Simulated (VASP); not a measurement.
# LaAl15N15 (a cell with a defect) in VASP: single point with PBE

Aim: the single point of LaAl15N15 (a cell with a defect) with PBE.

Program: VASP 6.6.1. These are calculated values, not measurements. Logs are shortened: lines on timing, memory, paths and dates and some standing lists are left out, and cuts for length are marked.

### Step 1. The cell of the first run

The cell holds a defect, 31 atoms: a = 6.260 Å, b = 6.260 Å, c = 10.035 Å, α = 90.00°, β = 90.00°, γ = 120.00°.

### Step 2. Single point, PBE, collinear spin

INCAR

```
PREC = Accurate
ENCUT = 520
EDIFF = 1E-6
ISMEAR = -1
SIGMA = 0.01
LREAL = Auto
LASPH = T
NELM = 200
ALGO = Normal
ISIF = 2
LWAVE = F
LCHARG = T
ISPIN = 2
MAGMOM = 0 0.02 0.01 0 0 0.02 0 0 0 0.02 0 0 0 0.01 0 0.01 0.02 0.02 0 0 0 0.02 0.03 0 0 0.02 0.03 0.04 0 0 0.03
LORBIT = 11
NUPDOWN = 1.0
LMAXMIX = 6
GGA = PE
LELF = T
LVHAR = T
NBANDS = 90
GGA_COMPAT = F
```

KPOINTS

```
regular mesh
0
Gamma
  1 1 1
```

POSCAR

```
LaAl15N15
1.0
    6.2595139100      0.0000000600      0.0000000000
   -3.1297570100      5.4208980300      0.0000000000
    0.0000000000      0.0000000000     10.0348065900
Al La N
15 1 15
Direct
    0.3376853398      0.1624351503      0.2408871869
    0.3508903808      0.1492875758      0.7650400132
    0.1666747786      0.3334501289      1.0069376935
    0.3376605267      0.6753732932      0.2409601222
    0.1675096655      0.8337792832      0.4936806973
    0.3507558785      0.7016240292      0.7649668038
    0.1627015479      0.8314148817      0.9995662506
    0.8247423250      0.1624600719      0.2409585262
    0.6663411943      0.3326258386      0.4936604837
    0.7983834640      0.1493318096      0.7649824088
    0.6687125729      0.3374411254      0.9995729638
    0.8333599022      0.6667780010      0.2448503463
    0.6663037108      0.8338115058      0.4936726233
    0.8333309860      0.6668243923      0.7445160865
    0.6686604458      0.8314745003      0.9995501266
    0.1667763605      0.3333162450      0.5049240129
    0.1666947775      0.3334130192      0.2026062209
    0.3320183722      0.1681065893      0.9535418546
    0.3533536567      0.1467615118      0.4281277522
    0.3532377969      0.7064695532      0.4281894287
    0.1617260245      0.8309090593      0.1862406269
    0.3320048998      0.6640883910      0.9534486995
    0.1613895560      0.8308375234      0.6870130397
    0.7936068323      0.1468649159      0.4281774142
    0.6692099510      0.3384063098      0.1862469779
    0.8360306888      0.1681275867      0.9534508044
    0.6693197663      0.3387612388      0.6870017893
    0.8333698220      0.6667541339      0.4373150130
    0.6691499477      0.8309728604      0.1862453643
    0.8333537205      0.6667876336      0.9349180953
    0.6693026350      0.8308627188      0.6870078066
```

Potentials or basis: VASP PAW PBE potentials, release 64 (Al, La, N).

Command:

```
$ cat potpaw_PBE.64/Al/POTCAR potpaw_PBE.64/La/POTCAR potpaw_PBE.64/N/POTCAR > POTCAR
$ mpirun -np 1 vasp_gam > vasp.out
```

OUTCAR:

```text
PREC = Accurate
   ENCUT = 520
   EDIFF = 1E-6
   ISMEAR = -1
   LREAL = Auto
   LASPH = T
   NELM = 200
   ISIF = 2
   ISPIN = 2
   LORBIT = 11
   NUPDOWN = 1.0
   GGA = PE

 ion  position               nearest neighbor table
   1  0.338  0.162  0.241-  25 1.88  21 1.88  19 1.89  17 1.89   3 2.99  11 3.01   7 3.01   8 3.05
                             4 3.05   9 3.10   5 3.10  12 3.13  12 3.13   4 3.21   8 3.21  16 3.23
   2  0.351  0.149  0.765-  18 1.90  27 1.90  23 1.91  10 2.80   6 2.80  11 2.92   7 2.92  14 3.14
                            14 3.14   3 3.14   5 3.22   9 3.22  16 3.29
   3  0.167  0.333  0.007-  18 1.87  22 1.87  26 1.87  17 1.96   1 2.99   4 2.99   8 2.99   7 3.13
                            11 3.13  15 3.13  15 3.13  11 3.13   7 3.13   6 3.14   2 3.14  10 3.14
   4  0.338  0.675  0.241-  21 1.88  29 1.88  20 1.89  17 1.89   3 2.99   7 3.02  15 3.02   1 3.05
                             8 3.05   5 3.10  13 3.10  12 3.13  12 3.13   8 3.21   1 3.21  16 3.23
   5  0.168  0.834  0.494-  20 1.83  19 1.83  28 1.90  23 1.94  12 3.08   4 3.10   1 3.10  14 3.10
                            13 3.12   9 3.12  16 3.13  16 3.13   9 3.14  13 3.14   6 3.22   2 3.22
   6  0.351  0.702  0.765-  22 1.90  31 1.91  23 1.91   2 2.80  10 2.80   7 2.92  15 2.92  14 3.14
                            14 3.14   3 3.14   5 3.22  13 3.22  16 3.29
   7  0.163  0.831  1.000-  21 1.87  22 1.88  18 1.88  30 1.90   2 2.92   6 2.92   1 3.01   4 3.02
                            12 3.04  11 3.09  15 3.09  14 3.12   3 3.13   3 3.13  15 3.17  11 3.17
   8  0.825  0.162  0.241-  25 1.88  29 1.88  24 1.89  17 1.89   3 2.99  11 3.02  15 3.02   1 3.05
                             4 3.05   9 3.10  13 3.10  12 3.13  12 3.13   4 3.21   1 3.21  16 3.23
   9  0.666  0.333  0.494-  24 1.83  19 1.83  28 1.90  27 1.94  12 3.08   8 3.10   1 3.10  14 3.10
                            13 3.12   5 3.12  16 3.13  16 3.13   5 3.14  13 3.14  10 3.22   2 3.22
  10  0.798  0.149  0.765-  26 1.90  31 1.90  27 1.90   2 2.80   6 2.80  11 2.92  15 2.92  14 3.14
                            14 3.14   3 3.14   9 3.22  13 3.22  16 3.29
  11  0.669  0.337  1.000-  25 1.87  26 1.88  18 1.88  30 1.90   2 2.92  10 2.92   1 3.01   8 3.02
                            12 3.04   7 3.09  15 3.09  14 3.12   3 3.13   3 3.13  15 3.17   7 3.17
  12  0.833  0.667  0.245-  21 1.87  25 1.87  29 1.87  28 1.93  11 3.04   7 3.04  15 3.04  13 3.08
                             9 3.08   5 3.08   8 3.13   1 3.13   4 3.13   4 3.13   8 3.13   1 3.13
  13  0.666  0.834  0.494-  20 1.83  24 1.83  28 1.90  31 1.94  12 3.08   4 3.10   8 3.10  14 3.10
                             5 3.12   9 3.12  16 3.13  16 3.13   9 3.14   5 3.14   6 3.22  10 3.22
  14  0.833  0.667  0.745-  23 1.87  31 1.87  27 1.87  30 1.91  13 3.10   5 3.10   9 3.10  15 3.12
                             7 3.12  11 3.12   6 3.14  10 3.14   2 3.14   6 3.14  10 3.14   2 3.14
  15  0.669  0.831  1.000-  29 1.87  26 1.88  22 1.88  30 1.90  10 2.92   6 2.92   8 3.02   4 3.02
                            12 3.04  11 3.09   7 3.09  14 3.12   3 3.13   3 3.13   7 3.17  11 3.17
  16  0.167  0.333  0.505-  20 2.16  19 2.16  24 2.16   5 3.13   9 3.13  13 3.13  13 3.13   9 3.13
                             5 3.13   1 3.23   8 3.23   4 3.23   6 3.29   2 3.29  10 3.29
  17  0.167  0.333  0.203-   1 1.89   8 1.89   4 1.89   3 1.96
  18  0.332  0.168  0.954-   3 1.87   7 1.88  11 1.88   2 1.90
  19  0.353  0.147  0.428-   9 1.83   5 1.83   1 1.89  16 2.16
  20  0.353  0.706  0.428-   5 1.83  13 1.83   4 1.89  16 2.16
  21  0.162  0.831  0.186-   7 1.87  12 1.87   4 1.88   1 1.88
  22  0.332  0.664  0.953-   3 1.87   7 1.88  15 1.88   6 1.90
  23  0.161  0.831  0.687-  14 1.87   2 1.91   6 1.91   5 1.94
  24  0.794  0.147  0.428-   9 1.83  13 1.83   8 1.89  16 2.16
  25  0.669  0.338  0.186-  11 1.87  12 1.87   8 1.88   1 1.88
  26  0.836  0.168  0.953-   3 1.87  11 1.88  15 1.88  10 1.90
  27  0.669  0.339  0.687-  14 1.87   2 1.90  10 1.90   9 1.94
  28  0.833  0.667  0.437-   9 1.90  13 1.90   5 1.90  12 1.93
  29  0.669  0.831  0.186-  15 1.87  12 1.87   8 1.88   4 1.88
  30  0.833  0.667  0.935-   7 1.90  11 1.90  15 1.90  14 1.91
  31  0.669  0.831  0.687-  14 1.87  10 1.90   6 1.91  13 1.94

  LATTYP: Found a hexagonal cell.
 ALAT       =     6.2595139100
 C/A-ratio  =     1.6031287308

  Lattice vectors:

 A1 = (   6.2595139100,   0.0000000600,   0.0000000000)
 A2 = (  -3.1297570100,   5.4208980300,   0.0000000000)
 A3 = (   0.0000000000,   0.0000000000,  10.0348065900)

Analysis of symmetry for initial positions (statically):
=====================================================================
 Subroutine PRICEL returns:
 Original cell was already a primitive cell.

 Routine SETGRP: Setting up the symmetry group for a
 hexagonal supercell.

 Subroutine GETGRP returns: Found  1 space group operations
 (whereof  1 operations were pure point group operations)
 out of a pool of 24 trial point group operations.

The static configuration has the point symmetry C_1 .

Analysis of symmetry for dynamics (positions and initial velocities):
=====================================================================
 Subroutine PRICEL returns:
[... 163 lines left out ...]
   ISIF   =      2    stress and relaxation
   ISYM   =      2    0-nonsym 1-usesym 2-fastsym
   POTIM  = 0.5000    time-step for ionic-motion
   TEBEG  =    0.0;   TEEND  =   0.0 temperature during run
   PSTRESS=    0.0 pullay stress
   NELECT =     131.0000    total number of electrons
   NUPDOWN=       1.0000    fix difference up-down
   EMIN   =  10.00;   EMAX   =-10.00  energy-range for DOS
   EFERMI =   0.00;   METHOD = LEGACY
   ISMEAR =    -1;   SIGMA  =   0.01  broadening in eV -4-tet -1-fermi 0-gaus
   EFERMI_NEDOS =   21; number of points for ismear=-14 and -15
   IALGO  =     38    algorithm
   IMIX   =      4    mixing-type and parameters
     AMIX     =   0.40;   BMIX     =  1.00
     AMIX_MAG =   1.60;   BMIX_MAG =  1.00
  volume/ion in A,a.u.               =      10.98        74.12
  Fermi-wavevector in a.u.,A,eV,Ry     =   1.190671  2.250041 19.288933  1.417697
  Thomas-Fermi vector in A             =   2.326750
   LORBIT       =     11    0 simple, 1 ext, 2 COOP (PROOUT), +10 PAW based schemes
   GGA     = PE    functional components
   LHFCALC =     F    Hartree Fock is set to
   AEXX    =    0.0000 exact exchange contribution
   IVDW    =     0    specifies the selected vdW correction
   LEPSILON=     F    determine dielectric tensor
   LRPA    =     F    only Hartree local field effects (RPA)
 spin polarized calculation
  energy-cutoff  :      520.00
  volume of cell :      340.50
 maximum number of plane-waves:      4582
 NGX is ok and might be reduce to    48
   NGX = 23   NGY = 23   NGZ = 37

 number of electron     130.9999995 magnetization       0.9999792

 Free energy of the ion-electron system (eV)
  ---------------------------------------------------
  ext. energy  EPLUGINS =         0.00000000
  ---------------------------------------------------
  free energy    TOTEN  =      -216.75946485 eV

  energy without entropy =     -216.75946485  energy(sigma->0) =     -216.75946485

 E-fermi :   7.1894     XC(G=0): -10.8672

 val. band max:        9.3339720836   @ k =   0.0000   0.0000   0.0000
 cond. band min:      10.2141799056   @ k =   0.0000   0.0000   0.0000
 fundamental gap:      0.8802078220
 Fermi energy:         9.6111292376

 spin component 1

 k-point     1 :       0.0000    0.0000    0.0000
  band No.  band energies     occupation
      1     -22.7442      1.00000
      2      -8.7045      1.00000
      3      -8.7041      1.00000
      4      -8.6743      1.00000
      5      -8.1221      1.00000
      6      -7.7611      1.00000
[... 69 lines left out ...]
     76      11.9941      0.00000
     77      11.9951      0.00000
 Fermi energy:         7.1894078616

 spin component 2

 k-point     1 :       0.0000    0.0000    0.0000
  band No.  band energies     occupation
      1     -22.7410      1.00000
      2      -8.6941      1.00000
      3      -8.6937      1.00000
      4      -8.6419      1.00000
      5      -8.0893      1.00000
      6      -7.7116      1.00000
[... 69 lines left out ...]
     76      12.0232      0.00000
     77      12.0241      0.00000
 [bands above 77 left out]

------------------------ aborting loop because EDIFF is reached ----------------------------------------

  FORCE on cell =-STRESS in cart. coord.  units (eV):
  Direction    XX          YY          ZZ          XY          YZ          ZX
  --------------------------------------------------------------------------------------
  -------------------------------------------------------------------------------------
  Total       31.9924611     31.9792465     10.2269314     -0.0084092      0.0068518     -0.0107378
  in kB      150.5349622    150.4727832     48.1210472     -0.0395679      0.0322398     -0.0505247
  external PRESSURE =     116.3762642 kB  Pullay stress =       0.0000000 kB

 VOLUME and BASIS-vectors are now :
 -----------------------------------------------------------------------------
  energy-cutoff  :      520.00
  volume of cell :      340.50
      direct lattice vectors                 reciprocal lattice vectors
     6.259513910  0.000000060  0.000000000     0.159756813  0.092235641  0.000000000
    -3.129757010  5.420898030  0.000000000    -0.000000002  0.184471279  0.000000000
     0.000000000  0.000000000 10.034806590     0.000000000  0.000000000  0.099653141

 POSITION                                       TOTAL-FORCE (eV/Angst)
 -----------------------------------------------------------------------------------
      1.60536      0.88054      2.41726        -0.009022      0.004922      0.005659
      1.72917      0.80927      7.67703         0.014370     -0.010824      0.017519
     -0.00031      1.80760      0.06962         0.001654     -0.001695      0.002806
     -0.00016      3.66113      2.41799         0.000452     -0.011316      0.001606
     -1.56100      4.51983      4.95399         0.002626      0.001581     -0.005476
     -0.00035      3.80343      7.67629        -0.001371      0.021479      0.017870
[... 23 lines left out ...]
      3.12951      3.61459      9.38172        -0.001363      0.000400     -0.015727
      1.58911      4.50402      6.89399         0.029957     -0.018778     -0.016138
 -----------------------------------------------------------------------------------
    total drift:                                0.002221     -0.003980      0.036053

  FREE ENERGIE OF THE ION-ELECTRON SYSTEM (eV)
  ---------------------------------------------------
  free  energy   TOTEN  =      -216.7594648498 eV

  energy  without entropy=     -216.7594648498  energy(sigma->0) =     -216.75946485

 total charge

# of ion       s       p       d       f       tot
--------------------------------------------------
    1        0.340   0.452   0.000   0.000   0.792
    2        0.376   0.420   0.000   0.000   0.796
    3        0.355   0.441   0.000   0.000   0.796
    4        0.340   0.452   0.000   0.000   0.792
    5        0.349   0.469   0.000   0.000   0.818
    6        0.376   0.420   0.000   0.000   0.796
[... 23 lines left out ...]
   30        1.195   2.683   0.000   0.000   3.878
   31        1.236   2.607   0.000   0.000   3.843
--------------------------------------------------
tot         25.629  52.381   1.236   0.345  79.591

 magnetization (x)

# of ion       s       p       d       f       tot
--------------------------------------------------
    1        0.001   0.000   0.000   0.000   0.001
    2        0.006   0.021   0.000   0.000   0.027
    3        0.023   0.001   0.000   0.000   0.024
    4        0.001   0.000   0.000   0.000   0.001
    5        0.003   0.000   0.000   0.000   0.003
    6        0.006   0.021   0.000   0.000   0.027
[... 23 lines left out ...]
   30        0.001  -0.001   0.000   0.000   0.001
   31        0.019   0.009   0.000   0.000   0.027
--------------------------------------------------
tot          0.199   0.150   0.001   0.015   0.365
```

It took 5.2 min on 1 thread of Intel Xeon (Emerald Rapids), shared host; peak memory 0.57 GiB.

Results:

| Item | Value |
| --- | --- |
| Free energy | -216.7595 eV |
| Pressure | 11.6 GPa |
| Largest force | 0.039 eV/Å |
| Net moment | 1.00 μB per cell |
| Site moments | Al +0.00, +0.03, +0.02, -0.00, +0.01 (each value once); La +0.02; N +0.02, +0.00, +0.03, +0.04 (each value once) μB |
| Valence electrons inside the program's atomic spheres | Al 0.79, 0.80, 0.82 (each value once); La 9.25; N 3.87, 3.90, 3.92, 3.91, 3.84, 3.88 (each value once) |

Forces on the atoms (eV/Å):
```
Al  -0.009  0.005  0.006
Al   0.014 -0.011  0.018
Al   0.002 -0.002  0.003
Al   0.000 -0.011  0.002
Al   0.003  0.002 -0.005
Al  -0.001  0.021  0.018
Al   0.001  0.002  0.010
Al   0.010  0.006  0.001
Al   0.000 -0.003 -0.004
Al  -0.016 -0.009  0.017
Al  -0.002 -0.003  0.010
Al   0.000 -0.001 -0.013
Al  -0.005  0.003 -0.005
Al   0.001 -0.002  0.003
Al  -0.001  0.000  0.011
La  -0.002  0.000 -0.024
N    0.000  0.001  0.001
N   -0.004  0.003 -0.014
N   -0.017  0.009  0.014
N    0.002 -0.013  0.016
N    0.005  0.004  0.000
N    0.001 -0.006 -0.010
N   -0.026 -0.016 -0.015
N    0.015  0.005  0.017
N    0.000 -0.006 -0.001
N    0.005  0.003 -0.010
N   -0.001  0.032 -0.016
N   -0.001  0.002  0.006
N   -0.005  0.003 -0.001
N   -0.001  0.000 -0.016
N    0.030 -0.019 -0.016
```

Stress tensor (GPa, compression positive):
```
15.05  0.00 -0.01
 0.00 15.05  0.00
-0.01  0.00  4.81
```

Caveat: the k points lie up to 1.16 Å⁻¹ apart, too coarse for converged energies, forces and pressures; spin-orbit coupling is left out, which moves the levels of the heavy elements; the total moment is fixed, so each spin has its own Fermi level and the state may be an excited one.
